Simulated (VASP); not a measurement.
# Cu in VASP: further runs

Cu is run at these levels: PBEsol; tasks: single point.

All numbers are computed with VASP 6.6.1; they aren't measurements. Logs are shortened: lines on timing, memory, paths and dates and some standing lists are left out, and cuts for length are marked.

## (1) The cell of the first run

The cell holds a slab with vacuum, 4 atoms: a = 2.520 Å, b = 3.564 Å, c = 19.780 Å, α = 90.00°, β = 90.00°, γ = 90.00°.

## (2) Single point, PBEsol

Input file INCAR:

```
ALGO = Normal
DIPOL = 0.5 0.5 0.500
EDIFF = 1E-6
EFIELD = -0.1
ENCUT = 520
GGA = PS
IDIPOL = 3
ISIF = 2
ISMEAR = -1
LASPH = T
LCHARG = F
LDIPOL = T
LREAL = F
LWAVE = F
NBANDS = 30
NELM = 100
PREC = Accurate
SIGMA = 0.1
```

Input file KPOINTS:

```
k-points
0
Gamma
  14 10 1
```

Input file POSCAR:

```
Cu
1.0
    2.5198192003      0.0000000000      0.0000000000
    0.0000000000      3.5635624878      0.0000000000
    0.0000000000      0.0000000000     19.7797000000
Cu
4
Direct
    0.2500000000      0.2500000000      0.4092123972
    0.7500000000      0.7500000000      0.4651951732
    0.2500000000      0.2500000000      0.5348041790
    0.7500000000      0.7500000000      0.5907882502
```

Potentials or basis: VASP PAW PBE potentials, release 64 (Cu).

On the command line:

```
$ cat potpaw_PBE.64/Cu/POTCAR > POTCAR
$ mpirun -np 1 vasp_std > vasp.out
```

OUTCAR:

```text
EDIFF = 1E-6
   ENCUT = 520
   GGA = PS
   ISIF = 2
   ISMEAR = -1
   LASPH = T
   LREAL = F
   NELM = 100
   PREC = Accurate

 ion  position               nearest neighbor table
   1  0.250  0.250  0.409-   2 2.45   2 2.45   2 2.45   2 2.45   3 2.48
   2  0.750  0.750  0.465-   1 2.45   1 2.45   1 2.45   1 2.45   4 2.48   3 2.58   3 2.58   3 2.58
                             3 2.58
   3  0.250  0.250  0.535-   4 2.45   4 2.45   4 2.45   4 2.45   1 2.48   2 2.58   2 2.58   2 2.58
                             2 2.58
   4  0.750  0.750  0.591-   3 2.45   3 2.45   3 2.45   3 2.45   2 2.48

  LATTYP: Found a simple orthorhombic cell.
 ALAT       =     2.5198192003
 B/A-ratio  =     1.4142135624
 C/A-ratio  =     7.8496504819

  Lattice vectors:

 A1 = (   2.5198192003,   0.0000000000,   0.0000000000)
 A2 = (   0.0000000000,   3.5635624878,   0.0000000000)
 A3 = (   0.0000000000,   0.0000000000,  19.7797000000)

Analysis of symmetry for initial positions (statically):
=====================================================================
 Subroutine PRICEL returns:
 Original cell was already a primitive cell.

 Routine SETGRP: Setting up the symmetry group for a
 simple orthorhombic supercell.

 Subroutine GETGRP returns: Found  8 space group operations
 (whereof  2 operations were pure point group operations)
 out of a pool of  8 trial point group operations.

The static configuration has the point symmetry S_2 .
 The point group associated with its full space group is D_2h.

Analysis of symmetry for dynamics (positions and initial velocities):
=====================================================================
 An external electric field (EFIELD) may reduce the allowed symmetry operations
 Subroutine PRICEL returns:
 Original cell was already a primitive cell.

 Routine SETGRP: Setting up the symmetry group for a
 simple orthorhombic supercell.

 Subroutine GETGRP returns: Found  4 space group operations
 (whereof  1 operations were pure point group operations)
 out of a pool of  8 trial point group operations.

The dynamic configuration has the point symmetry C_1 .
 The point group associated with its full space group is C_2v.

 Subroutine INISYM returns: Found  4 space group operations
 (whereof  1 operations are pure point group operations),
 and found     1 'primitive' translations

----------------------------------------------------------------------------------------

                                     Primitive cell

  volume of cell :     177.6125

  direct lattice vectors                    reciprocal lattice vectors
     2.519819200  0.000000000  0.000000000     0.396853869  0.000000000  0.000000000
     0.000000000  3.563562488  0.000000000     0.000000000  0.280618062  0.000000000
     0.000000000  0.000000000 19.779700000     0.000000000  0.000000000  0.050556884

  length of vectors
     2.519819200  3.563562488 19.779700000     0.396853869  0.280618062  0.050556884

  position of ions in fractional coordinates (direct lattice)
     0.250000000  0.250000000  0.409212397
     0.750000000  0.750000000  0.465195173
     0.250000000  0.250000000  0.534804179
     0.750000000  0.750000000  0.590788250

  ion indices of the primitive-cell ions
   primitive index   ion index
                 1           1
                 2           2
                 3           3
                 4           4

----------------------------------------------------------------------------------------

 KPOINTS: k-points

Automatic generation of k-mesh.
 Grid dimensions read from file:
 generate k-points for:   14   10    1

 Generating k-lattice:

  Cartesian coordinates                     Fractional coordinates (reciprocal lattice)
     0.028346705  0.000000000  0.000000000     0.071428571  0.000000000  0.000000000
     0.000000000  0.028061806  0.000000000     0.000000000  0.100000000  0.000000000
     0.000000000  0.000000000  0.050556884     0.000000000  0.000000000  1.000000000

  Length of vectors
     0.028346705  0.028061806  0.050556884

  Shift w.r.t. Gamma in fractional coordinates (k-lattice)
     0.000000000  0.000000000  0.000000000

 Subroutine IBZKPT returns following result:
 ===========================================

 Found     48 irreducible k-points:

 Following reciprocal coordinates:
            Coordinates               Weight
  0.000000  0.000000  0.000000      1.000000
  0.071429  0.000000  0.000000      2.000000
  0.142857  0.000000  0.000000      2.000000
  0.214286  0.000000  0.000000      2.000000
  0.285714  0.000000  0.000000      2.000000
  0.357143  0.000000  0.000000      2.000000
[... 16 lines left out ...]
  0.428571  0.200000  0.000000      4.000000
  0.500000  0.200000  0.000000      2.000000
 [... further k-points ...]
   k-points           NKPTS =     48   k-points in BZ     NKDIM =     48   number of bands    NBANDS=     30
   number of dos      NEDOS =    301   number of ions     NIONS =      4
   total plane-waves  NPLWV =  84000
   dimension x,y,z NGX =    20 NGY =   28 NGZ =  150
   dimension x,y,z NGXF=    40 NGYF=   56 NGZF=  300
   ions per type =               4
   NGX,Y,Z   is equivalent  to a cutoff of  13.20, 13.06, 12.61 a.u.
   NGXF,Y,Z  is equivalent  to a cutoff of  26.39, 26.12, 25.21 a.u.
 SYSTEM =  unknown system
   PREC   = accura    normal or accurate (medium, high low for compatibility)
   ISTART =      0    job   : 0-new  1-cont  2-samecut
   ICHARG =      2    charge: 1-file 2-atom 10-const
   ISPIN  =      1    spin polarized calculation?
   LNONCOLLINEAR =      F non collinear calculations
   LSORBIT =      F    spin-orbit coupling
   LASPH  =      T    aspherical Exc in radial PAW
   ENCUT  =  520.0 eV  38.22 Ry    6.18 a.u.   4.69  6.63 36.78*2*pi/ulx,y,z
   NELM   =    100;   NELMIN=  2; NELMDL= -5     # of ELM steps
   EDIFF  = 0.1E-05   stopping-criterion for ELM
   LREAL  =      F    real-space projection
   EDIFFG = 0.1E-04   stopping-criterion for IOM
   NSW    =      0    number of steps for IOM
   IBRION =     -1    ionic relax: 0-MD 1-quasi-New 2-CG
   NFREE  =      0    steps in history (QN), initial steepest desc. (CG)
   ISIF   =      2    stress and relaxation
   ISYM   =      2    0-nonsym 1-usesym 2-fastsym
   POTIM  = 0.5000    time-step for ionic-motion
   TEBEG  =    0.0;   TEEND  =   0.0 temperature during run
   PSTRESS=    0.0 pullay stress
   NELECT =      44.0000    total number of electrons
   NUPDOWN=      -1.0000    fix difference up-down
   EMIN   =  10.00;   EMAX   =-10.00  energy-range for DOS
   EFERMI =   0.00;   METHOD = LEGACY
   ISMEAR =    -1;   SIGMA  =   0.10  broadening in eV -4-tet -1-fermi 0-gaus
   EFERMI_NEDOS =   21; number of points for ismear=-14 and -15
   IALGO  =     38    algorithm
   IMIX   =      4    mixing-type and parameters
     AMIX     =   0.40;   BMIX     =  1.00
     AMIX_MAG =   1.60;   BMIX_MAG =  1.00
  volume/ion in A,a.u.               =      44.40       299.65
  Fermi-wavevector in a.u.,A,eV,Ry     =   1.028177  1.942973 14.383372  1.057148
  Thomas-Fermi vector in A             =   2.162160
   LORBIT       =      0    0 simple, 1 ext, 2 COOP (PROOUT), +10 PAW based schemes
   GGA     = PS    functional components
   LHFCALC =     F    Hartree Fock is set to
   AEXX    =    0.0000 exact exchange contribution
   IVDW    =     0    specifies the selected vdW correction
   LEPSILON=     F    determine dielectric tensor
   LRPA    =     F    only Hartree local field effects (RPA)
 non-spin polarized calculation
  energy-cutoff  :      520.00
  volume of cell :      177.61
 maximum number of plane-waves:      4814
 NGX is ok and might be reduce to    20

 number of electron      43.9999962 magnetization

 dipolmoment           0.000000      0.000000     -0.032000 electrons x Angstroem

 Free energy of the ion-electron system (eV)
  ---------------------------------------------------
  ext. energy  EPLUGINS =         0.00000000
  ---------------------------------------------------
  free energy    TOTEN  =       -15.12432960 eV

  energy without entropy =      -15.07649910  energy(sigma->0) =      -15.10041435

 E-fermi :  -1.3202     XC(G=0):  -4.3454

 val. band max:       -1.3653928117   @ k =   0.4286   0.0000   0.0000
 cond. band min:      -1.3160083436   @ k =   0.1429   0.1000   0.0000
 fundamental gap:      0.0493844681
 Fermi energy:        -1.3201804787

 k-point     1 :       0.0000    0.0000    0.0000
  band No.  band energies     occupation
      1      -9.9306      2.00000
      2      -7.2536      2.00000
      3      -5.9605      2.00000
      4      -5.3844      2.00000
      5      -5.3309      2.00000
      6      -4.7253      2.00000
[... 22 lines left out ...]
     29       5.2974      0.00000
     30       5.8982      0.00000

 k-point     2 :       0.0714    0.0000    0.0000
  band No.  band energies     occupation
      1      -9.8055      2.00000
      2      -7.1463      2.00000
      3      -5.9001      2.00000
      4      -5.3470      2.00000
      5      -5.2430      2.00000
      6      -4.7745      2.00000
[... 22 lines left out ...]
     29       5.4566      0.00000
     30       6.0216      0.00000

 k-point     3 :       0.1429    0.0000    0.0000
  band No.  band energies     occupation
      1      -9.4367      2.00000
      2      -6.8493      2.00000
      3      -5.7338      2.00000
      4      -5.2380      2.00000
      5      -5.0474      2.00000
      6      -4.9237      2.00000
[... 22 lines left out ...]
     29       5.9223      0.00000
     30       6.3848      0.00000

 k-point     4 :       0.2143    0.0000    0.0000
  band No.  band energies     occupation
      1      -8.8463      2.00000
      2      -6.4555      2.00000
      3      -5.4972      2.00000
      4      -5.1264      2.00000
      5      -5.1247      2.00000
      6      -5.0808      2.00000
[... 616 lines left out ...]
     29       6.3476      0.00000
     30       7.1633      0.00000

 k-point    23 :       0.4286    0.2000    0.0000
  band No.  band energies     occupation
      1      -6.3631      2.00000
      2      -5.8100      2.00000
      3      -5.6482      2.00000
      4      -5.5935      2.00000
      5      -5.1058      2.00000
      6      -5.0488      2.00000
[... 22 lines left out ...]
     29       7.3065      0.00000
     30       7.6649      0.00000

 k-point    24 :       0.5000    0.2000    0.0000
  band No.  band energies     occupation
      1      -6.0062      2.00000
      2      -6.0054      2.00000
      3      -5.6566      2.00000
      4      -5.6555      2.00000
      5      -5.0940      2.00000
      6      -5.0929      2.00000
[... 22 lines left out ...]
     29       7.9227      0.00000
     30       8.0487      0.00000

 [... further k-points ...]

------------------------ aborting loop because EDIFF is reached ----------------------------------------

 vacuum level on the upper side and lower side of the slab       (xc-potential included)         0.464        -0.839

  FORCE on cell =-STRESS in cart. coord.  units (eV):
  Direction    XX          YY          ZZ          XY          YZ          ZX
  --------------------------------------------------------------------------------------
  -------------------------------------------------------------------------------------
  Total       -1.8798793     -1.2185740      0.0975705      0.0000000      0.0000000      0.0000000
  in kB      -16.9577056    -10.9923116      0.8801481      0.0000000      0.0000000      0.0000000
  external PRESSURE =      -9.0232897 kB  Pullay stress =       0.0000000 kB

 VOLUME and BASIS-vectors are now :
 -----------------------------------------------------------------------------
  energy-cutoff  :      520.00
  volume of cell :      177.61
      direct lattice vectors                 reciprocal lattice vectors
     2.519819200  0.000000000  0.000000000     0.396853869  0.000000000  0.000000000
     0.000000000  3.563562488  0.000000000     0.000000000  0.280618062  0.000000000
     0.000000000  0.000000000 19.779700000     0.000000000  0.000000000  0.050556884

 POSITION                                       TOTAL-FORCE (eV/Angst)
 -----------------------------------------------------------------------------------
      0.62995      0.89089      8.09410         0.000000      0.000000     -0.041524
      1.88986      2.67267      9.20142         0.000000      0.000000      0.011590
      0.62995      0.89089     10.57827         0.000000      0.000000     -0.012925
      1.88986      2.67267     11.68561         0.000000      0.000000      0.042858
 -----------------------------------------------------------------------------------
    total drift:                               -0.000000      0.000000      0.000336

  FREE ENERGIE OF THE ION-ELECTRON SYSTEM (eV)
  ---------------------------------------------------
  free  energy   TOTEN  =       -15.1243295957 eV

  energy  without entropy=      -15.0764990979  energy(sigma->0) =      -15.10041435

 vacuum level on the upper side and lower side of the slab         3.754         2.457
```

It took 9.1 min on 1 thread of Intel Xeon Platinum 8259CL at 2.50GHz (Skylake/Cascade Lake), shared host; peak memory 0.38 GiB.

Results:

* Free energy: -15.1243 eV
* Largest force: 0.043 eV/Å
* Band gap on the k mesh: zero (bands 22 and 23 overlap by 2.64 eV)

Forces on the atoms (eV/Å):
```
Cu   0.000  0.000 -0.042
Cu   0.000  0.000  0.012
Cu   0.000  0.000 -0.013
Cu   0.000  0.000  0.043
```

Levels at points of the mesh, in eV from the Fermi level:
```csv
k point,band 20,band 21,band 22,band 23,band 24,band 25
"(0.00, 0.00, 0.00)",-1.65,-1.57,-1.38,-0.57,2.45,3.07
"(0.50, 0.00, 0.00)",-1.51,0.12,0.12,1.36,1.37,5.23
"(0.00, 0.50, 0.00)",-1.59,-1.54,-1.54,-1.03,-1.02,1.76
"(0.50, 0.50, 0.00)",-1.45,0.57,0.58,3.86,3.86,4.44
```

Caveat: the PAW data sets were made with another functional, which shifts forces and pressure a little.

## (3) Single point, PBEsol

Input file INCAR:

```
  ALGO = Normal
  EDIFF = 1E-7
  ENCUT = 520
  GGA = PS
  ISIF = 2
  ISMEAR = -1
  LASPH = T
  LCHARG = T
  LELF = T
  LREAL = F
  LVHAR = T
  LWAVE = F
  NBANDS = 30
  NELM = 100
  PREC = Accurate
  SIGMA = 0.1
```

KPOINTS is that of step 2.

POSCAR is that of step 2.

Potentials or basis: VASP PAW PBE potentials, release 64 (Cu).

On the command line:

```
$ cat potpaw_PBE.64/Cu/POTCAR > POTCAR
$ mpirun -np 1 vasp_std > vasp.out
```

Run time: 8.2 min. Hardware: 1 thread of Intel Xeon Platinum 8259CL at 2.50GHz (Skylake/Cascade Lake), shared host; peak memory 0.38 GiB.

Results (log left out):

```
Free energy            : -15.1227 eV
Largest force          : 0.042 eV/Å
Band gap on the k mesh : zero (bands 22 and 23 overlap by 2.64 eV)
```

Forces in eV/Å, atoms in the order of the input:
```
Cu   0.000  0.000 -0.042
Cu   0.000  0.000  0.012
Cu   0.000  0.000 -0.012
Cu   0.000  0.000  0.042
```

Levels at points of the mesh, in eV from the Fermi level:
| k point | band 19 | band 20 | band 21 | band 22 | band 23 | band 24 | band 25 | band 26 |
| --- | --- | --- | --- | --- | --- | --- | --- | --- |
| (0.00, 0.00, 0.00) | -1.77 | -1.65 | -1.57 | -1.38 | -0.57 | 2.45 | 3.07 | 4.19 |
| (0.50, 0.00, 0.00) | -1.51 | -1.51 | 0.12 | 0.12 | 1.37 | 1.37 | 5.25 | 5.25 |
| (0.00, 0.50, 0.00) | -1.59 | -1.59 | -1.54 | -1.54 | -1.03 | -1.03 | 1.78 | 1.79 |
| (0.50, 0.50, 0.00) | -1.45 | -1.45 | 0.58 | 0.58 | 3.86 | 3.86 | 4.45 | 4.45 |

Caveat: there is no dipole correction, which matters where the two faces differ; the PAW data sets were made with another functional, which shifts forces and pressure a little.

The gap in the log of VASP goes by the Fermi energy; the results here count the filled bands.